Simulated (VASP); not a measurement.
# SnO (P4/nmm) in VASP: relaxation of cell and atoms with PBE+D3(BJ)

Aim: the relaxation of cell and atoms of SnO with PBE+D3(BJ).

Program: VASP 6.6.1. These are calculated values, not measurements. Logs are shortened: lines on timing, memory, paths and dates and some standing lists are left out, and cuts for length are marked.

### Step 1. The cell of the first run

The structure is tetragonal, space group P4/nmm (No. 129). Conventional cell: a = 3.836 Å, b = 3.836 Å, c = 4.761 Å, α = 90.00°, β = 90.00°, γ = 90.00°. Within 3.0 Å of Sn (site symmetry 4mm) lie 4 O at 2.24 Å. O (site symmetry -4m2) has 4 Sn at 2.24 Å and 4 O at 2.71 Å within 3.0 Å.

### Step 2. Relaxation of cell and atoms, PBE+D3(BJ)

INCAR reads:

```
PREC = Accurate
ENCUT = 600
EDIFF = 1E-6
ISMEAR = 0
SIGMA = 0.1
LREAL = False
LASPH = True
NELM = 100
ALGO = Fast
ISIF = 3
LWAVE = False
LCHARG = False
GGA = PE
IVDW = 12
IBRION = 2
NSW = 100
EDIFFG = -0.005
KPAR = 4
```

KPOINTS reads:

```
regular mesh
0
Gamma
  10 10 4
```

POSCAR reads:

```
SnO
1.0
    2.7125927587     -2.7125925727      0.0000000000
    2.7125927587      2.7125925727      0.0000000000
    0.0000000000      0.0000000000      9.5224445896
Sn O
4 4
Direct
    0.7500039567      0.2499960433      0.8716273898
    0.2499960433      0.7500039567      0.1283726102
    0.7499960433      0.2500039567      0.3716273898
    0.2500039567      0.7499960433      0.6283726102
    0.2499948003      0.2500051997      0.2500000000
    0.7500051997      0.7499948003      0.7500000000
    0.2500051997      0.2499948003      0.7500000000
    0.7499948003      0.7500051997      0.2500000000
```

Potentials or basis: VASP PAW PBE potentials, release 64 (Sn_d, O).

Launch:

```sh
$ cat potpaw_PBE.64/Sn_d/POTCAR potpaw_PBE.64/O/POTCAR > POTCAR
$ mpirun -np 4 vasp_std > vasp.out
```

OUTCAR:

```text
PREC = Accurate
   ENCUT = 600
   EDIFF = 1E-6
   ISMEAR = 0
   LREAL = False
   LASPH = True
   NELM = 100
   ISIF = 3
   GGA = PE
   IVDW = 12
   IBRION = 2
   NSW = 100
   EDIFFG = -0.005
 IVDW          = 12

 ion  position               nearest neighbor table
   1  0.750  0.250  0.872-   6 2.24   7 2.24   7 2.24   6 2.24   4 3.57   4 3.57   4 3.57   4 3.57
                             2 3.65   2 3.65   2 3.65   2 3.65
   2  0.250  0.750  0.128-   5 2.24   8 2.24   5 2.24   8 2.24   3 3.57   3 3.57   3 3.57   3 3.57
                             1 3.65   1 3.65   1 3.65   1 3.65
   3  0.750  0.250  0.372-   5 2.24   8 2.24   8 2.24   5 2.24   2 3.57   2 3.57   2 3.57   2 3.57
                             4 3.65   4 3.65   4 3.65   4 3.65
   4  0.250  0.750  0.628-   6 2.24   7 2.24   6 2.24   7 2.24   1 3.57   1 3.57   1 3.57   1 3.57
                             3 3.65   3 3.65   3 3.65   3 3.65
   5  0.250  0.250  0.250-   2 2.24   3 2.24   3 2.24   2 2.24
   6  0.750  0.750  0.750-   1 2.24   4 2.24   1 2.24   4 2.24
   7  0.250  0.250  0.750-   1 2.24   4 2.24   4 2.24   1 2.24
   8  0.750  0.750  0.250-   2 2.24   3 2.24   2 2.24   3 2.24

  LATTYP: Found a simple tetragonal cell.
 ALAT       =     3.8361853370
 C/A-ratio  =     2.4822691692

  Lattice vectors:

 A1 = (   2.7125927587,  -2.7125925727,   0.0000000000)
 A2 = (   2.7125927587,   2.7125925727,   0.0000000000)
 A3 = (   0.0000000000,   0.0000000000,   9.5224445896)

Analysis of symmetry for initial positions (statically):
=====================================================================
 Subroutine PRICEL returns:
 Original cell was already a primitive cell.

 Routine SETGRP: Setting up the symmetry group for a
 simple tetragonal supercell.

 Subroutine GETGRP returns: Found  8 space group operations
 (whereof  4 operations were pure point group operations)
 out of a pool of 16 trial point group operations.

The static configuration has the point symmetry C_2h.
 The point group associated with its full space group is D_2h.

Analysis of symmetry for dynamics (positions and initial velocities):
=====================================================================
 Subroutine PRICEL returns:
 Original cell was already a primitive cell.

 Routine SETGRP: Setting up the symmetry group for a
 simple tetragonal supercell.

 Subroutine GETGRP returns: Found  8 space group operations
 (whereof  4 operations were pure point group operations)
 out of a pool of 16 trial point group operations.

The dynamic configuration has the point symmetry C_2h.
 The point group associated with its full space group is D_2h.

 Subroutine INISYM returns: Found  8 space group operations
 (whereof  4 operations are pure point group operations),
 and found     1 'primitive' translations

----------------------------------------------------------------------------------------
[... 108 lines left out ...]
   NSW    =    100    number of steps for IOM
   IBRION =      2    ionic relax: 0-MD 1-quasi-New 2-CG
   NFREE  =      1    steps in history (QN), initial steepest desc. (CG)
   ISIF   =      3    stress and relaxation
   ISYM   =      2    0-nonsym 1-usesym 2-fastsym
   POTIM  = 0.5000    time-step for ionic-motion
   TEBEG  =    0.0;   TEEND  =   0.0 temperature during run
   PSTRESS=    0.0 pullay stress
   NELECT =      80.0000    total number of electrons
   NUPDOWN=      -1.0000    fix difference up-down
   EMIN   =  10.00;   EMAX   =-10.00  energy-range for DOS
   EFERMI =   0.00;   METHOD = LEGACY
   ISMEAR =     0;   SIGMA  =   0.10  broadening in eV -4-tet -1-fermi 0-gaus
   EFERMI_NEDOS =   21; number of points for ismear=-14 and -15
   IALGO  =     68    algorithm
   IMIX   =      4    mixing-type and parameters
     AMIX     =   0.40;   BMIX     =  1.00
     AMIX_MAG =   1.60;   BMIX_MAG =  1.00
  volume/ion in A,a.u.               =      17.52       118.21
  Fermi-wavevector in a.u.,A,eV,Ry     =   1.358070  2.566381 25.093977  1.844355
  Thomas-Fermi vector in A             =   2.484935
   LORBIT       =      0    0 simple, 1 ext, 2 COOP (PROOUT), +10 PAW based schemes
   GGA     = PE    functional components
   LHFCALC =     F    Hartree Fock is set to
   AEXX    =    0.0000 exact exchange contribution
   IVDW    =    12    specifies the selected vdW correction
   LEPSILON=     F    determine dielectric tensor
   LRPA    =     F    only Hartree local field effects (RPA)
 conjugate gradient relaxation of ions
 non-spin polarized calculation
 RMM-DIIS sequential band-by-band and
 Gauss-broadening in eV      SIGMA  =   0.10
  energy-cutoff  :      600.00
  volume of cell :      140.14
 maximum number of plane-waves:      4704
   NGX = 15   NGY = 15   NGZ = 39

--------------------------------------- Ionic step        1  -------------------------------------------

 number of electron      80.0000029 magnetization

 Free energy of the ion-electron system (eV)
  ---------------------------------------------------
  ext. energy  EPLUGINS =         0.00000000
  ---------------------------------------------------
  free energy    TOTEN  =       -45.38789533 eV

  energy without entropy =      -45.38676831  energy(sigma->0) =      -45.38733182

------------------------ aborting loop because EDIFF is reached ----------------------------------------

 Edisp (eV)   -1.87869

 E8    (eV) :    -0.8152
[... 123 lines left out ...]
  FREE ENERGIE OF THE ION-ELECTRON SYSTEM (eV)
  ---------------------------------------------------
  free  energy   TOTEN  =       -47.2671968733 eV

  energy  without entropy=      -47.2660602330  energy(sigma->0) =      -47.26662855

[... ionic steps 4 to 14 ...]

--------------------------------------- Ionic step       15  -------------------------------------------

 number of electron      80.0000034 magnetization

------------------------ aborting loop because EDIFF is reached ----------------------------------------
[... 87 lines left out ...]
--------------------------------------- Ionic step       17  -------------------------------------------

 number of electron      80.0000034 magnetization

 Free energy of the ion-electron system (eV)
  ---------------------------------------------------
  ext. energy  EPLUGINS =         0.00000000
  ---------------------------------------------------
  free energy    TOTEN  =       -45.38105799 eV

  energy without entropy =      -45.37986320  energy(sigma->0) =      -45.38046060

 E-fermi :   7.1913     XC(G=0): -10.3034

 val. band max:        7.1341904004   @ k =   0.1000  -0.0000   0.0000
 cond. band min:       7.3468744661   @ k =   0.5000   0.5000   0.2500
 fundamental gap:      0.2126840657
 Fermi energy:         7.1913203881

 k-point     1 :       0.0000    0.0000    0.0000
  band No.  band energies     occupation
      1     -14.7887      2.00000
      2     -14.7664      2.00000
      3     -14.4144      2.00000
      4     -14.4025      2.00000
      5     -14.4025      2.00000
      6     -14.3922      2.00000
[... 1213 lines left out ...]
     47      12.1086      0.00000
     48      12.1876      0.00000

 [... further k-points ...]

------------------------ aborting loop because EDIFF is reached ----------------------------------------

 Edisp (eV)   -1.88677

 E8    (eV) :    -0.8187
[... 31 lines left out ...]
  FREE ENERGIE OF THE ION-ELECTRON SYSTEM (eV)
  ---------------------------------------------------
  free  energy   TOTEN  =       -47.2678305983 eV

  energy  without entropy=      -47.2666358097  energy(sigma->0) =      -47.26723320

 reached required accuracy - stopping structural energy minimisation
```

CONTCAR:

```text
SnO
   1.00000000000000
     2.7130291674288367   -2.7130290621754822   -0.0000000000000000
     2.7130291674288367    2.7130290621754822    0.0000000000000000
     0.0000000000000000   -0.0000000000000000    9.4810434342721095
  Sn              O
     4     4
Direct
     0.7500035277099418    0.2499964722900581    0.8725682043782539
     0.2499964722900581    0.7500035277099418    0.1274317956217462
     0.7499964722900582    0.2500035277099419    0.3725682043782538
     0.2500035277099419    0.7499964722900582    0.6274317956217461
     0.2499969956015641    0.2500030043984360    0.2500000000000000
     0.7500030043984359    0.7499969956015641    0.7500000000000000
     0.2500030043984360    0.2499969956015641    0.7500000000000000
     0.7499969956015641    0.7500030043984359    0.2500000000000000

  0.00000000E+00  0.00000000E+00  0.00000000E+00
  0.00000000E+00  0.00000000E+00  0.00000000E+00
  0.00000000E+00  0.00000000E+00  0.00000000E+00
  0.00000000E+00  0.00000000E+00  0.00000000E+00
  0.00000000E+00  0.00000000E+00  0.00000000E+00
  0.00000000E+00  0.00000000E+00  0.00000000E+00
  0.00000000E+00  0.00000000E+00  0.00000000E+00
  0.00000000E+00  0.00000000E+00  0.00000000E+00
```

Wall time 44 min (4 MPI ranks of Oxide Virtual Turin-like, shared host); peak memory 0.68 GiB.

What came out:

```
Free energy                           : -47.2678 eV
Relaxed volume                        : 17.45 Å³/atom
Relaxed cell                          : a = 3.837 Å, b = 3.837 Å, c = 9.481 Å, α = 90.00°, β = 90.00°, γ = 90.00°
Space group after relaxing (to 0.1 Å) : P4/nmm (No. 129)
Energy gained by relaxing             : 0.2 meV/atom
Ionic steps                           : 17
Pressure after relaxing               : 0.0 GPa
Largest force after relaxing          : 0.004 eV/Å
Band gap on the k mesh                : zero (bands 40 and 41 overlap by 0.04 eV)
Dispersion energy per atom            : -0.236 eV
```

Forces on the atoms (eV/Å):
```
Sn   0.000  0.000 -0.004
Sn   0.000  0.000  0.004
Sn   0.000  0.000 -0.004
Sn   0.000  0.000  0.004
O    0.000  0.000  0.000
O    0.000  0.000  0.000
O    0.000  0.000  0.000
O    0.000  0.000  0.000
```

The path:
| step | energy change (eV) | largest force (eV/Å) | pressure (GPa) | volume (Å³) |
| --- | --- | --- | --- | --- |
| 1 | 0.0000 | 0.0909 | 0.20 | 140.14 |
| 2 | -0.0003 | 0.0336 | -0.50 | 140.59 |
| 3 | -0.0006 | 0.0202 | -0.23 | 140.40 |
| 4 | -0.0006 | 0.0289 | -0.09 | 140.37 |
| 5 | -0.0006 | 0.0204 | -0.11 | 140.38 |
| 6 | -0.0008 | 0.0151 | -0.05 | 140.20 |
| 7 | -0.0009 | 0.0115 | -0.03 | 140.09 |
| 8 | -0.0010 | 0.0043 | 0.02 | 139.87 |
| 9 | -0.0011 | 0.0036 | 0.01 | 139.82 |
| 10 | -0.0011 | 0.0067 | -0.04 | 139.80 |
| 11 | -0.0012 | 0.0118 | -0.05 | 139.77 |
| 12 | -0.0012 | 0.0210 | -0.06 | 139.71 |
| 13 | -0.0012 | 0.0113 | -0.12 | 139.75 |
| 14 | -0.0012 | 0.0179 | -0.09 | 139.73 |
| 15 | -0.0012 | 0.0071 | -0.04 | 139.60 |
| 16 | -0.0012 | 0.0069 | -0.01 | 139.57 |
| 17 | -0.0012 | 0.0035 | -0.03 | 139.57 |

Final structure:
```
Sn O
1.0
     2.71303   -2.71303    0.00000
     2.71303    2.71303    0.00000
     0.00000    0.00000    9.48104
Sn O
4 4
Direct
  0.75000 0.25000 0.87257
  0.25000 0.75000 0.12743
  0.75000 0.25000 0.37257
  0.25000 0.75000 0.62743
  0.25000 0.25000 0.25000
  0.75000 0.75000 0.75000
  0.25000 0.25000 0.75000
  0.75000 0.75000 0.25000
```

Levels at points of the mesh, in eV from the Fermi level:
```csv
k point,band 37,band 38,band 39,band 40,band 41,band 42,band 43,band 44
"(0.00, 0.00, 0.00)",-3.09,-3.03,-2.14,-0.06,1.68,2.13,2.72,2.72
"(0.50, 0.00, 0.00)",-2.74,-2.74,-1.73,-1.73,2.66,2.66,3.25,3.25
"(0.50, 0.50, 0.00)",-2.44,-2.44,-1.92,-1.92,-0.10,-0.10,2.26,2.26
"(0.00, 0.00, 0.50)",-3.10,-3.10,-0.59,-0.59,1.65,1.65,3.33,3.33
"(0.50, 0.00, 0.50)",-2.19,-2.19,-2.19,-2.19,2.95,2.95,2.95,2.95
"(0.50, 0.50, 0.50)",-2.40,-2.40,-2.40,-2.40,0.83,0.83,0.83,0.83
```

Caveat: semilocal functionals underestimate gaps, and a narrow one can read as zero; spin-orbit coupling is left out, which moves the levels of the heavy elements.

The gap in the log of VASP goes by the Fermi energy; the results here count the filled bands.